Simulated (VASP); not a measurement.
# RbGeN (C2/m) in VASP: further runs

The runs below take RbGeN through single point, relaxation of cell and atoms, with PBE.

Everything below comes from runs of VASP 6.6.1. Logs are shortened: lines on timing, memory, paths and dates and some standing lists are left out, and cuts for length are marked.

## Step 1: The cell of the first run

Symmetry: C2/m, No. 12, monoclinic system. Conventional cell: a = 6.622 Å, b = 5.643 Å, c = 4.335 Å, α = 90.00°, β = 105.22°, γ = 90.00°. Rb (site symmetry 2/m) has 4 Ge at 2.82 to 3.31 Å and 6 N at 3.45 to 3.56 Å within 3.7 Å. Within 2.9 Å of Ge (site symmetry 2/m) lie 2 N at 2.17 Å and 2 Rb at 2.82 Å. Within 2.9 Å of N (site symmetry 2/m) lie 2 Ge at 2.17 Å.

## Step 2: Single point, PBE

INCAR

```
SYSTEM = RbGeN
  PREC = Accurate
  ENCUT = 520
  EDIFF = 1E-7
  ISMEAR = 0
  SIGMA = 0.1
  LREAL = .False.
  LASPH = .True.
  NELM = 100
  ALGO = Normal
  ISIF = 2
  LWAVE = .False.
  LCHARG = .False.
  GGA = PE
  NBANDS = 21
```

KPOINTS

```
Automatic mesh
0
Gamma
  4 4 4
  0 0 0
```

POSCAR

```
RbGeN
1.0
    3.3111261200     -2.8212770600      0.0000000000
    3.3111261200      2.8212770600      0.0000000000
   -1.1384445100      0.0000000000      4.1833495000
Rb Ge N
1 1 1
Direct
    0.0000000000      0.0000000000      0.0000000000
    0.5000000000      0.5000000000      0.0000000000
    0.5000000000      0.5000000000      0.5000000000
```

Potentials or basis: VASP PAW PBE potentials, release 64 (Rb_sv, Ge_d, N).

Command:

```bash
> cat potpaw_PBE.64/Rb_sv/POTCAR potpaw_PBE.64/Ge_d/POTCAR potpaw_PBE.64/N/POTCAR > POTCAR
> mpirun -np 1 vasp_std > vasp.out
```

OUTCAR:

```text
SYSTEM = RbGeN
   PREC = Accurate
   ENCUT = 520
   EDIFF = 1E-7
   ISMEAR = 0
   LREAL = .False.
   LASPH = .True.
   NELM = 100
   ISIF = 2
   GGA = PE

 ion  position               nearest neighbor table
   1  0.000  0.000  0.000-   2 2.82   2 2.82   2 3.31   2 3.31   3 3.45   3 3.45   3 3.56   3 3.56
                             3 3.56   3 3.56
   2  0.500  0.500  0.000-   3 2.17   3 2.17   1 2.82   1 2.82   1 3.31   1 3.31
   3  0.500  0.500  0.500-   2 2.17   2 2.17   1 3.45   1 3.45   1 3.56   1 3.56   1 3.56   1 3.56

  LATTYP: Found a base centered monoclinic cell.
 ALAT       =     6.6222522400
 B/A-ratio  =     0.8520596793
 C/A-ratio  =     0.6546850396
 COS(beta)  =    -0.2625873083

  Lattice vectors:

 A1 = (   3.3111261200,  -2.8212770600,   0.0000000000)
 A2 = (   3.3111261200,   2.8212770600,   0.0000000000)
 A3 = (  -1.1384445100,   0.0000000000,   4.1833495000)

Analysis of symmetry for initial positions (statically):
=====================================================================
 Subroutine PRICEL returns:
 Original cell was already a primitive cell.

 Routine SETGRP: Setting up the symmetry group for a
 base centered monoclinic supercell.

 Subroutine GETGRP returns: Found  4 space group operations
 (whereof  4 operations were pure point group operations)
 out of a pool of  4 trial point group operations.

The static configuration has the point symmetry C_2h.

Analysis of symmetry for dynamics (positions and initial velocities):
=====================================================================
 Subroutine PRICEL returns:
 Original cell was already a primitive cell.

 Routine SETGRP: Setting up the symmetry group for a
 base centered monoclinic supercell.

 Subroutine GETGRP returns: Found  4 space group operations
 (whereof  4 operations were pure point group operations)
 out of a pool of  4 trial point group operations.

The dynamic configuration has the point symmetry C_2h.

 Subroutine INISYM returns: Found  4 space group operations
 (whereof  4 operations are pure point group operations),
 and found     1 'primitive' translations

----------------------------------------------------------------------------------------

                                     Primitive cell

  volume of cell :      78.1584

  direct lattice vectors                    reciprocal lattice vectors
     3.311126120 -2.821277060  0.000000000     0.151006027 -0.177224707  0.041094339
     3.311126120  2.821277060  0.000000000     0.151006027  0.177224707  0.041094339
    -1.138444510  0.000000000  4.183349500     0.000000000  0.000000000  0.239042901

  length of vectors
     4.350075911  4.350075911  4.335489470     0.236432150  0.236432150  0.239042901

  position of ions in fractional coordinates (direct lattice)
     0.000000000  0.000000000  0.000000000
     0.500000000  0.500000000  0.000000000
     0.500000000  0.500000000  0.500000000

  ion indices of the primitive-cell ions
   primitive index   ion index
                 1           1
                 2           2
                 3           3

----------------------------------------------------------------------------------------

 KPOINTS: Automatic mesh

Automatic generation of k-mesh.
 Grid dimensions read from file:
 generate k-points for:    4    4    4

 Generating k-lattice:

  Cartesian coordinates                     Fractional coordinates (reciprocal lattice)
     0.037751507 -0.044306177  0.010273585     0.250000000 -0.000000000  0.000000000
     0.037751507  0.044306177  0.010273585    -0.000000000  0.250000000  0.000000000
     0.000000000  0.000000000  0.059760725     0.000000000  0.000000000  0.250000000

  Length of vectors
     0.059108038  0.059108038  0.059760725

  Shift w.r.t. Gamma in fractional coordinates (k-lattice)
     0.000000000  0.000000000  0.000000000

 Subroutine IBZKPT returns following result:
 ===========================================

 Found     24 irreducible k-points:

 Following reciprocal coordinates:
            Coordinates               Weight
  0.000000  0.000000  0.000000      1.000000
  0.250000  0.000000  0.000000      4.000000
  0.500000  0.000000  0.000000      2.000000
  0.250000  0.250000  0.000000      2.000000
  0.500000  0.250000  0.000000      4.000000
 -0.250000  0.250000  0.000000      2.000000
[... 16 lines left out ...]
 -0.250000  0.250000  0.500000      2.000000
  0.500000  0.500000  0.500000      1.000000
   k-points           NKPTS =     24   k-points in BZ     NKDIM =     24   number of bands    NBANDS=     21
   number of dos      NEDOS =    301   number of ions     NIONS =      3
   total plane-waves  NPLWV =  32768
   dimension x,y,z NGX =    32 NGY =   32 NGZ =   32
   dimension x,y,z NGXF=    64 NGYF=   64 NGZF=   64
   ions per type =               1   1   1
   NGX,Y,Z   is equivalent  to a cutoff of  12.23, 12.23, 12.27 a.u.
   NGXF,Y,Z  is equivalent  to a cutoff of  24.46, 24.46, 24.54 a.u.
 SYSTEM =  RbGeN
   PREC   = accura    normal or accurate (medium, high low for compatibility)
   ISTART =      0    job   : 0-new  1-cont  2-samecut
   ICHARG =      2    charge: 1-file 2-atom 10-const
   ISPIN  =      1    spin polarized calculation?
   LNONCOLLINEAR =      F non collinear calculations
   LSORBIT =      F    spin-orbit coupling
   LASPH  =      T    aspherical Exc in radial PAW
   ENCUT  =  520.0 eV  38.22 Ry    6.18 a.u.   8.09  8.09  8.06*2*pi/ulx,y,z
   NELM   =    100;   NELMIN=  2; NELMDL= -5     # of ELM steps
   EDIFF  = 0.1E-06   stopping-criterion for ELM
   LREAL  =      F    real-space projection
   EDIFFG = 0.1E-05   stopping-criterion for IOM
   NSW    =      0    number of steps for IOM
   IBRION =     -1    ionic relax: 0-MD 1-quasi-New 2-CG
   NFREE  =      0    steps in history (QN), initial steepest desc. (CG)
   ISIF   =      2    stress and relaxation
   ISYM   =      2    0-nonsym 1-usesym 2-fastsym
   POTIM  = 0.5000    time-step for ionic-motion
   TEBEG  =    0.0;   TEEND  =   0.0 temperature during run
   PSTRESS=    0.0 pullay stress
   NELECT =      28.0000    total number of electrons
   NUPDOWN=      -1.0000    fix difference up-down
   EMIN   =  10.00;   EMAX   =-10.00  energy-range for DOS
   EFERMI =   0.00;   METHOD = LEGACY
   ISMEAR =     0;   SIGMA  =   0.10  broadening in eV -4-tet -1-fermi 0-gaus
   EFERMI_NEDOS =   21; number of points for ismear=-14 and -15
   IALGO  =     38    algorithm
   IMIX   =      4    mixing-type and parameters
     AMIX     =   0.40;   BMIX     =  1.00
     AMIX_MAG =   1.60;   BMIX_MAG =  1.00
  volume/ion in A,a.u.               =      26.05       175.81
  Fermi-wavevector in a.u.,A,eV,Ry     =   1.162703  2.197191 18.393436  1.351879
  Thomas-Fermi vector in A             =   2.299262
   LORBIT       =      0    0 simple, 1 ext, 2 COOP (PROOUT), +10 PAW based schemes
   GGA     = PE    functional components
   LHFCALC =     F    Hartree Fock is set to
   AEXX    =    0.0000 exact exchange contribution
   IVDW    =     0    specifies the selected vdW correction
   LEPSILON=     F    determine dielectric tensor
   LRPA    =     F    only Hartree local field effects (RPA)
 non-spin polarized calculation
 Gauss-broadening in eV      SIGMA  =   0.10
  energy-cutoff  :      520.00
  volume of cell :       78.16
 maximum number of plane-waves:      2120
   NGX = 17   NGY = 17   NGZ = 17

 number of electron      28.0000008 magnetization

 Free energy of the ion-electron system (eV)
  ---------------------------------------------------
  ext. energy  EPLUGINS =         0.00000000
  ---------------------------------------------------
  free energy    TOTEN  =       -10.79762973 eV

  energy without entropy =      -10.79575317  energy(sigma->0) =      -10.79669145

 E-fermi :   1.7563     XC(G=0):  -8.4253

 val. band max:        1.6801708942   @ k =   0.5000   0.0000   0.5000
 cond. band min:       1.8006805560   @ k =   0.5000   0.5000   0.5000
 fundamental gap:      0.1205096618
 Fermi energy:         1.7562952878

 k-point     1 :       0.0000    0.0000    0.0000
  band No.  band energies     occupation
      1     -25.5981      2.00000
      2     -22.9770      2.00000
      3     -22.9601      2.00000
      4     -22.8737      2.00000
      5     -22.8293      2.00000
      6     -22.8054      2.00000
[... 13 lines left out ...]
     20       8.0345      0.00000
     21       9.2681      0.00000

 k-point     2 :       0.2500    0.0000    0.0000
  band No.  band energies     occupation
      1     -25.5863      2.00000
      2     -22.9828      2.00000
      3     -22.9595      2.00000
      4     -22.8738      2.00000
      5     -22.8300      2.00000
      6     -22.8055      2.00000
[... 13 lines left out ...]
     20       8.5476      0.00000
     21       9.5992      0.00000

 k-point     3 :       0.5000    0.0000    0.0000
  band No.  band energies     occupation
      1     -25.5744      2.00000
      2     -22.9887      2.00000
      3     -22.9589      2.00000
      4     -22.8739      2.00000
      5     -22.8308      2.00000
      6     -22.8056      2.00000
[... 13 lines left out ...]
     20       9.2984      0.00000
     21       9.8089      0.00000

 k-point     4 :       0.2500    0.2500    0.0000
  band No.  band energies     occupation
      1     -25.5850      2.00000
      2     -22.9738      2.00000
      3     -22.9587      2.00000
      4     -22.8738      2.00000
      5     -22.8301      2.00000
      6     -22.8056      2.00000
[... 13 lines left out ...]
     20       8.4513      0.00000
     21       9.8161      0.00000

 k-point     5 :       0.5000    0.2500    0.0000
  band No.  band energies     occupation
      1     -25.5737      2.00000
      2     -22.9792      2.00000
      3     -22.9581      2.00000
      4     -22.8739      2.00000
      5     -22.8305      2.00000
      6     -22.8056      2.00000
[... 13 lines left out ...]
     20       8.6355      0.00000
     21       9.5608      0.00000

 k-point     6 :      -0.2500    0.2500    0.0000
  band No.  band energies     occupation
      1     -25.5750      2.00000
      2     -22.9884      2.00000
      3     -22.9588      2.00000
      4     -22.8739      2.00000
      5     -22.8304      2.00000
      6     -22.8055      2.00000
[... 13 lines left out ...]
     20       8.4552      0.00000
     21       8.8659      0.00000

 k-point     7 :       0.5000    0.5000    0.0000
  band No.  band energies     occupation
      1     -25.5730      2.00000
      2     -22.9697      2.00000
      3     -22.9573      2.00000
      4     -22.8738      2.00000
      5     -22.8302      2.00000
      6     -22.8056      2.00000
[... 13 lines left out ...]
     20       9.1989      0.00000
     21      10.1924      0.00000
[... 291 lines left out ...]
      1     -25.5649      2.00000
      2     -22.9879      2.00000
      3     -22.9588      2.00000
      4     -22.8752      2.00000
      5     -22.8214      2.00000
      6     -22.8068      2.00000
[... 13 lines left out ...]
     20       9.1971      0.00000
     21       9.3248      0.00000

 k-point    21 :       0.2500    0.2500    0.5000
  band No.  band energies     occupation
      1     -25.5754      2.00000
      2     -22.9729      2.00000
      3     -22.9587      2.00000
      4     -22.8750      2.00000
      5     -22.8204      2.00000
      6     -22.8068      2.00000
[... 13 lines left out ...]
     20       8.0018      0.00000
     21       8.6734      0.00000

 k-point    22 :       0.5000    0.2500    0.5000
  band No.  band energies     occupation
      1     -25.5646      2.00000
      2     -22.9785      2.00000
      3     -22.9581      2.00000
      4     -22.8752      2.00000
      5     -22.8210      2.00000
      6     -22.8068      2.00000
[... 13 lines left out ...]
     20       8.7955      0.00000
     21       9.3981      0.00000

 k-point    23 :      -0.2500    0.2500    0.5000
  band No.  band energies     occupation
      1     -25.5654      2.00000
      2     -22.9875      2.00000
      3     -22.9588      2.00000
      4     -22.8752      2.00000
      5     -22.8210      2.00000
      6     -22.8067      2.00000
[... 13 lines left out ...]
     20       8.6166      0.00000
     21       8.9932      0.00000

 k-point    24 :       0.5000    0.5000    0.5000
  band No.  band energies     occupation
      1     -25.5643      2.00000
      2     -22.9690      2.00000
      3     -22.9573      2.00000
      4     -22.8751      2.00000
      5     -22.8206      2.00000
      6     -22.8068      2.00000
[... 13 lines left out ...]
     20       8.9415      0.00000
     21       9.3215      0.00000

------------------------ aborting loop because EDIFF is reached ----------------------------------------

  FORCE on cell =-STRESS in cart. coord.  units (eV):
  Direction    XX          YY          ZZ          XY          YZ          ZX
  --------------------------------------------------------------------------------------
  -------------------------------------------------------------------------------------
  Total        1.5644112      8.1160538    -10.1181572      0.0000000      0.0000000      2.1030031
  in kB       32.0690358    166.3718673   -207.4132025      0.0000000      0.0000000     43.1096899
  external PRESSURE =      -2.9907665 kB  Pullay stress =       0.0000000 kB

 VOLUME and BASIS-vectors are now :
 -----------------------------------------------------------------------------
  energy-cutoff  :      520.00
  volume of cell :       78.16
      direct lattice vectors                 reciprocal lattice vectors
     3.311126120 -2.821277060  0.000000000     0.151006027 -0.177224707  0.041094339
     3.311126120  2.821277060  0.000000000     0.151006027  0.177224707  0.041094339
    -1.138444510  0.000000000  4.183349500     0.000000000  0.000000000  0.239042901

 POSITION                                       TOTAL-FORCE (eV/Angst)
 -----------------------------------------------------------------------------------
      0.00000      0.00000      0.00000        -0.000000     -0.000000      0.000000
      3.31113      0.00000      0.00000        -0.000000      0.000000      0.000000
      2.74190      0.00000      2.09167         0.000000     -0.000000      0.000000
 -----------------------------------------------------------------------------------
    total drift:                               -0.000000     -0.000000     -0.000000

  FREE ENERGIE OF THE ION-ELECTRON SYSTEM (eV)
  ---------------------------------------------------
  free  energy   TOTEN  =       -10.7976297322 eV

  energy  without entropy=      -10.7957531676  energy(sigma->0) =      -10.79669145
```

Wall time 23 s (1 thread of Intel Xeon Platinum 8488C (Sapphire Rapids), shared host); peak memory 0.2 GiB.

Results:

* Free energy: -10.7976 eV
* Pressure: -0.3 GPa
* Band gap on the k mesh: zero (band 14 reaches 2.60 eV, above the bottom of band 15 at 1.68 eV)

Caveat: the k points lie up to 0.38 Å⁻¹ apart.

## Step 3: Relaxation of cell and atoms, PBE

INCAR

```
SYSTEM = RbGeN
PREC = Accurate
ENCUT = 600
EDIFF = 1E-6
ISMEAR = 0
SIGMA = 0.1
LREAL = .False.
LASPH = .True.
NELM = 100
ALGO = Normal
ISIF = 3
LWAVE = .False.
LCHARG = .False.
GGA = PE
IBRION = 2
NSW = 90
EDIFFG = -0.04
```

KPOINTS is that of step 2.

POSCAR is that of step 2.

Potentials or basis: VASP PAW PBE potentials, release 64 (Rb_sv, Ge_d, N).

Command:

```bash
> cat potpaw_PBE.64/Rb_sv/POTCAR potpaw_PBE.64/Ge_d/POTCAR potpaw_PBE.64/N/POTCAR > POTCAR
> mpirun -np 1 vasp_std > vasp.out
```

OUTCAR:

```text
SYSTEM = RbGeN
   PREC = Accurate
   ENCUT = 600
   EDIFF = 1E-6
   ISMEAR = 0
   LREAL = .False.
   LASPH = .True.
   NELM = 100
   ISIF = 3
   GGA = PE
   IBRION = 2
   NSW = 90
   EDIFFG = -0.04

 ion  position               nearest neighbor table
   1  0.000  0.000  0.000-   2 2.82   2 2.82   2 3.31   2 3.31   3 3.45   3 3.45   3 3.56   3 3.56
                             3 3.56   3 3.56
   2  0.500  0.500  0.000-   3 2.17   3 2.17   1 2.82   1 2.82   1 3.31   1 3.31
   3  0.500  0.500  0.500-   2 2.17   2 2.17   1 3.45   1 3.45   1 3.56   1 3.56   1 3.56   1 3.56

  LATTYP: Found a base centered monoclinic cell.
 ALAT       =     6.6222522400
 B/A-ratio  =     0.8520596793
 C/A-ratio  =     0.6546850396
 COS(beta)  =    -0.2625873083

  Lattice vectors:

 A1 = (   3.3111261200,  -2.8212770600,   0.0000000000)
 A2 = (   3.3111261200,   2.8212770600,   0.0000000000)
 A3 = (  -1.1384445100,   0.0000000000,   4.1833495000)
[... 286 lines left out ...]

[... ionic steps 4 to 21 ...]

--------------------------------------- Ionic step       22  -------------------------------------------

 number of electron      28.0000014 magnetization

------------------------ aborting loop because EDIFF is reached ----------------------------------------
[... 69 lines left out ...]
--------------------------------------- Ionic step       24  -------------------------------------------

 number of electron      28.0000013 magnetization

 Free energy of the ion-electron system (eV)
  ---------------------------------------------------
  ext. energy  EPLUGINS =         0.00000000
  ---------------------------------------------------
  free energy    TOTEN  =       -12.34099781 eV

  energy without entropy =      -12.33538407  energy(sigma->0) =      -12.33819094

 E-fermi :   1.6957     XC(G=0):  -7.9876

 val. band max:        1.5919385188   @ k =   0.2500   0.0000   0.5000
 cond. band min:       1.7961431838   @ k =   0.2500   0.0000   0.5000
 fundamental gap:      0.2042046650
 Fermi energy:         1.6956669996

 k-point     1 :       0.0000    0.0000    0.0000
  band No.  band energies     occupation
      1     -25.9172      2.00000
      2     -22.6880      2.00000
      3     -22.6658      2.00000
      4     -22.6351      2.00000
      5     -22.5711      2.00000
      6     -22.5295      2.00000
[... 523 lines left out ...]
  FREE ENERGIE OF THE ION-ELECTRON SYSTEM (eV)
  ---------------------------------------------------
  free  energy   TOTEN  =       -12.3409978074 eV

  energy  without entropy=      -12.3353840679  energy(sigma->0) =      -12.33819094

 reached required accuracy - stopping structural energy minimisation
```

Run time: 6.7 min. Hardware: 1 thread of Intel Xeon Platinum 8488C (Sapphire Rapids), shared host; peak memory 0.24 GiB.

Results:

* Free energy: -12.3410 eV
* Relaxed volume: 28.66 Å³/atom
* Relaxed cell: a = 5.103 Å, b = 5.103 Å, c = 3.883 Å, α = 112.36°, β = 112.36°, γ = 87.12°
* Space group after relaxing (to 0.05 Å): Immm (No. 71)
* Energy gained by relaxing: 513.9 meV/atom
* Ionic steps: 24
* Pressure after relaxing: 0.1 GPa
* Band gap on the k mesh: zero (band 14 reaches 1.84 eV, above the bottom of band 15 at 1.42 eV)

The path:
```tsv
step	energy change (eV)	largest force (eV/Å)	pressure (GPa)	volume (Å³)
1	0.0000	0.0000	-0.31	78.16
2	-1.0352	0.0000	7.83	75.73
3	-1.1998	0.0000	5.19	76.62
4	-1.4077	0.0000	0.74	85.56
5	-1.4204	0.0000	-1.25	91.67
6	-1.4250	0.0000	-0.76	89.77
7	-1.4461	0.0000	-0.02	90.59
8	-1.4462	0.0000	-0.08	90.56
9	-1.4583	0.0000	-0.22	90.61
10	-1.4915	0.0000	-0.65	90.60
11	-1.5112	0.0000	-1.29	89.77
12	-1.5136	0.0000	-1.04	90.30
13	-1.5229	0.0000	-0.73	89.41
14	-1.5318	0.0000	-0.12	87.76
15	-1.5323	0.0000	0.03	87.28
16	-1.5349	0.0000	0.02	87.07
17	-1.5381	0.0000	-0.09	86.66
18	-1.5378	0.0000	-0.22	85.82
19	-1.5391	0.0000	-0.12	86.28
20	-1.5411	0.0000	0.12	85.86
21	-1.5412	0.0000	0.11	85.77
22	-1.5411	0.0000	0.23	85.59
23	-1.5412	0.0000	0.21	85.71
24	-1.5418	0.0000	0.10	85.97
```

Final structure:
```
Rb Ge N
1.0
     3.67704   -3.51687   -0.39464
     3.67704    3.51687   -0.39464
    -1.67448    0.00000    3.50383
Rb Ge N
1 1 1
Direct
  0.00000 0.00000 0.00000
  0.50000 0.50000 0.00000
  0.50000 0.50000 0.50000
```

Caveat: the k points lie up to 0.48 Å⁻¹ apart in the final cell.
